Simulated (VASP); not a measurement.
Write the native input for VASP 6.6.1 that does the following.

```
Task                   : single point
Functional             : PBE
Potentials or basis    : VASP PAW PBE potentials, release 64 (Al, N, Ga_d)
Cutoff                 : 520 eV
k mesh                 : 2 × 2 × 2
Occupations            : fermi-dirac, width 0.026 eV
Spin                   : no spin polarisation
Dipole correction      : no
Further INCAR settings : LREAL = Auto; ALGO = Normal; EDIFF = 1e-07; NBANDS = 126
```

The structure of AlGaN2 lies in POSCAR:

```
AlGaN2
1.0
    5.8451300317      0.0000000000      0.0000000000
    0.0000000000      5.8451300317      0.0000000000
    0.0000000000      0.0000000000      8.2744587813
Al N Ga
8 16 8
Direct
    0.0034348252      0.0078605608     -0.0038220022
   -0.0013879931     -0.0075067620      0.5061579386
    0.0041338687      0.4952168702      0.0011484739
   -0.0022538421      0.4932894537      0.4971736652
    0.5064934371     -0.0017404232     -0.0016190787
    0.5090808902     -0.0032035215      0.4995107365
    0.5018310943      0.4926088871     -0.0004684294
    0.4938836235      0.4949044733      0.5031408229
   -0.0050223006      0.0033663922      0.2474045801
    0.2642536593      0.2577391763     -0.0052013070
    0.0021412697      0.0000656957      0.7455004808
    0.2518638579      0.2613238699      0.4982197759
    0.0038897338      0.5006518220      0.2466054946
    0.2617064106      0.7466851852      0.0010004280
   -0.0029725600      0.4833675187      0.7463914152
    0.2456542442      0.7475643786      0.5043577000
    0.4926704769      0.0051331621      0.2540017487
    0.7480558989      0.2417980425     -0.0002726462
    0.5044211136      0.0014193012      0.7512184379
    0.7382152282      0.2543176956      0.4971613381
    0.5029125073      0.5015672849      0.2545602142
    0.7544560987      0.7497670670     -0.0025258450
    0.4998037656      0.5018442676      0.7523738005
    0.7488516040      0.7590570228      0.5013313994
    0.2483039714      0.2539156515      0.2521071233
    0.2491265365      0.2565025914      0.7461626389
    0.2519743773      0.7551450483      0.2512888220
    0.2497937586      0.7497901631      0.7494863609
    0.7531332881      0.2530886382      0.2508619663
    0.7510835475      0.2475317045      0.7539598861
    0.7453736660      0.7459245520      0.2495722143
    0.7431324840      0.7460102643      0.7476696861
```

One way to write it, as run:

INCAR

```
ALGO = Normal ; EDIFF = 1E-7
ENCUT = 520 ; GGA = PE
ISIF = 2 ; ISMEAR = -1
LASPH = T ; LCHARG = F
LREAL = Auto ; LWAVE = F
NBANDS = 126 ; NELM = 60
PREC = Accurate ; SIGMA = 0.026
```

KPOINTS

```
k-points
0
Gamma
  2 2 2
```

Potentials or basis: VASP PAW PBE potentials, release 64 (Al, N, Ga_d).

The run is started by

```sh
$ cat potpaw_PBE.64/Al/POTCAR potpaw_PBE.64/N/POTCAR potpaw_PBE.64/Ga_d/POTCAR > POTCAR
$ mpirun -np 1 vasp_std > vasp.out
```

Results of the run:

The pressure is 8.7 GPa and the largest force is 1.490 eV/Å. The band gap on the k mesh is 1.20 eV.

Caveat: the k points lie up to 0.54 Å⁻¹ apart; the atoms stand as in a frame of molecular dynamics; forces of over 1 eV/Å act on the atoms, so gaps and moduli don't describe the material at rest.

It took 7.8 min on 1 thread of Intel(R) Xeon(R) 6975P-C (Granite Rapids), with other jobs on the host, peak memory 0.47 GiB.
